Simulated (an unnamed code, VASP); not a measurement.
# CaO in VASP and in the unnamed code

```
CELL_PARAMETERS angstrom
0.00000 2.38134 2.38134
2.38134 0.00000 2.38134
2.38134 2.38134 0.00000
ATOMIC_POSITIONS crystal
Ca 0.50000 0.50000 0.50000
O 0.00000 0.00000 0.00000
```

Alike in both runs: task single point; functional r2SCAN; k mesh 8 × 8 × 8; occupations gaussian, width 0.05 eV; no spin polarisation.

|  | VASP | unnamed code |
| --- | --- | --- |
| version | VASP 6.6.1 | unnamed code |
| potentials or method | VASP PAW PBE potentials, release 64 (Ca_sv, O_h) | scalar-relativistic, plane waves, PAW |
| plane-wave cutoff (eV) | 1480 | 500 |
| valence electrons in the cell | 16 | 16 |

The unnamed code gave:

- gap on the k mesh at the Fermi level (eV): 4.19
- least direct gap on the mesh (eV): 4.56
- pressure (GPa): 2.5

Problem. Estimate VASP's values.

Solution. gap on the k mesh at the Fermi level (eV): 4.19; least direct gap on the mesh (eV): 4.55; pressure (GPa): 3.5.

VASP's potentials were made for PBE, not for r2SCAN.

Cost of the runs:

- unnamed code: 0.62 s of wall time on 4 threads of an Arm Neoverse V2, started by `dft run input.yaml --threads 4 --pin off --max-ram 8192MiB --backend cpu --events-out ev --progress --plain --runs-dir out`.

Each run was timed once on a shared host, so it is rough. A run may also have computed things that aren't shown. The unnamed code was a development build.
